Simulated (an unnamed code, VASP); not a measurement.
**Two plane-wave programs on CrGeCl**

```xyz
6
Lattice="4.5337 0.0000 0.0000 -2.2669 3.9263 0.0000 0.0000 0.0000 5.7004" Properties=species:S:1:pos:R:3 pbc="T T T"
Ge   -0.0002    2.6177    4.2753
Ge    2.2666    1.3087    1.4251
Cl   -0.0002    2.6177    1.4251
Cl    2.2666    1.3087    4.2753
Cr    0.0000    0.0000    0.0000
Cr    0.0000    0.0000    2.8502
```

Alike in both runs: task single point; functional HSE06; k mesh 3 × 3 × 2; occupations gaussian, width 0.019 eV; collinear spin.

|  | VASP | unnamed code |
| --- | --- | --- |
| version | VASP 6.6.1 | unnamed code |
| potentials or method | VASP PAW PBE potentials, release 64 (Ge_d, Cl, Cr_pv) | PAW plane waves |
| plane-wave cutoff (eV) | 520 | 420 |
| valence electrons in the cell | 66 | 70 |

```csv
,VASP,unnamed code,unnamed code less VASP
pressure (GPa),13.0,13.0,+0.06
"traceless stress, the component that is largest in VASP (GPa)",-3.58,-3.55,+0.028
rms of the force components (eV/Å),0.058,0.058,0.0000
net moment per atom (μB),0.02,0.02,0.000
size of the moment on the site where the two differ most (μB),4.09,4.07,-0.027
```

Site moments also hang on the region over which each program counts them. Atom by atom the forces differ by 0.115 eV/Å (rms over components). VASP's potentials hold 66 valence electrons a cell and the unnamed code's 70, so a difference there can come from the potentials and not from the codes. The unnamed code's warnings: filled band counts differ across k points, stability check not made, stress exchange threshold loose, stress scf threshold loose.

The k mesh is coarse, so the values compare programs but aren't converged.
